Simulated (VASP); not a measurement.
Here is a VASP 6.6.1 calculation.

POSCAR

```
MnO
1.0
    0.0000000000      2.2239077028      2.2239077028
    2.2239077028      0.0000000000      2.2239077028
    2.2239077028      2.2239077028      0.0000000000
Mn O
1 1
Direct
    0.0000000000      0.0000000000      0.0000000000
    0.5000000000      0.5000000000      0.5000000000
```

The input INCAR.step1:

```
ALGO = Normal
EDIFF = 1E-5
ENCUT = 520
GGA = PE
ISIF = 2
ISMEAR = -1
ISPIN = 2
KPAR = 4
LASPH = T
LMAXMIX = 4
LORBIT = 11
LREAL = F
LWAVE = T
MAGMOM = 4 0
NBANDS = 20
NELM = 150
PREC = Accurate
SIGMA = 0.05
```

Contents of INCAR.step2:

```
AEXX = 0.5
ALGO = Normal
EDIFF = 1E-7
ENCUT = 520
ISIF = 2
ISMEAR = -1
ISPIN = 2
ISTART = 1
KPAR = 4
LASPH = T
LCHARG = T
LHFCALC = T
LMAXMIX = 4
LMIXTAU = T
LORBIT = 11
LREAL = F
LVHAR = T
LWAVE = F
MAGMOM = 4 0
METAGGA = R2SCAN
NBANDS = 20
NELM = 150
PREC = Accurate
PRECFOCK = Normal
SIGMA = 0.05
```

Contents of KPOINTS:

```
k-points
0
Gamma
  6 6 6
```

Potentials or basis: VASP PAW PBE potentials, release 64 (Mn_pv, O).

Command:

```bash
$ cat potpaw_PBE.64/Mn_pv/POTCAR potpaw_PBE.64/O/POTCAR > POTCAR
$ cp INCAR.step1 INCAR
$ mpirun -np 4 vasp_std > vasp.out
$ cp INCAR.step2 INCAR
$ mpirun -np 4 vasp_std > vasp.out
```

(1) Predict the site moments.

(2) Estimate the band gap on the k mesh.

(3) Predict the net moment.

(4) What does it give for the pressure?

## Answers

(1) Mn +4.65; O +0.19 μB.

(2) 5.12 eV (least direct gap 7.33 eV).

(3) 5.00 μB per cell.

(4) -2.5 GPa.

Caveat: the PAW data sets were made with another functional, which shifts forces and pressure a little; a cell with one magnetic atom can't hold antiferromagnetic order, which such compounds often take.

Timing: the VASP run behind this (2 atoms in its input) needed 50 min of wall time on 4 MPI ranks of virtual AMD Turin. The host was shared with other jobs.
